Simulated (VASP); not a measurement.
WSe2: single point with PBE+D3(BJ)

WSe2, a slab with vacuum:

```
W Se
1.0
     3.24707    0.00000    0.00000
    -1.62353    2.81204    0.00000
     0.00000    0.00000   32.00000
W Se
1 2
Cartesian
  0.0000 0.0000 16.0000
  0.0000 1.8747 17.7358
  1.6235 0.9373 14.2642
```

| Property | Result |
| --- | --- |
| Program | VASP 6.6.1 |
| Task | single point |
| Functional | PBE |
| Dispersion | D3(BJ) |
| Potentials or basis | VASP PAW PBE potentials, release 64 (W_sv, Se) |
| Cutoff | 400 eV |
| k mesh | 15 × 15 × 1 |
| Occupations | gaussian, width 0.1 eV |
| Spin | no spin polarisation |

* Largest force: 0.067 eV/Å
* Band gap on the k mesh: zero (bands 13 and 14 overlap by 0.45 eV)
* Dispersion energy per atom: -0.342 eV

Forces in eV/Å, atoms in the order of the input:
```
W    0.000  0.000  0.000
Se   0.000  0.000  0.067
Se   0.000  0.000 -0.067
```

Levels at points of the mesh, in eV from the Fermi level:
```tsv
k point	band 9	band 10	band 11	band 12	band 13	band 14	band 15	band 16	band 17	band 18
(0.00, 0.00, 0.00)	-3.22	-3.22	-1.43	-0.60	-0.60	0.41	0.41	3.51	3.51	3.59
```

It took 4.2 min on 1 thread of Intel Xeon 8481C, with other jobs on the host, peak memory 0.39 GiB.

Caveat: spin-orbit coupling is left out, which moves the levels of the heavy elements.
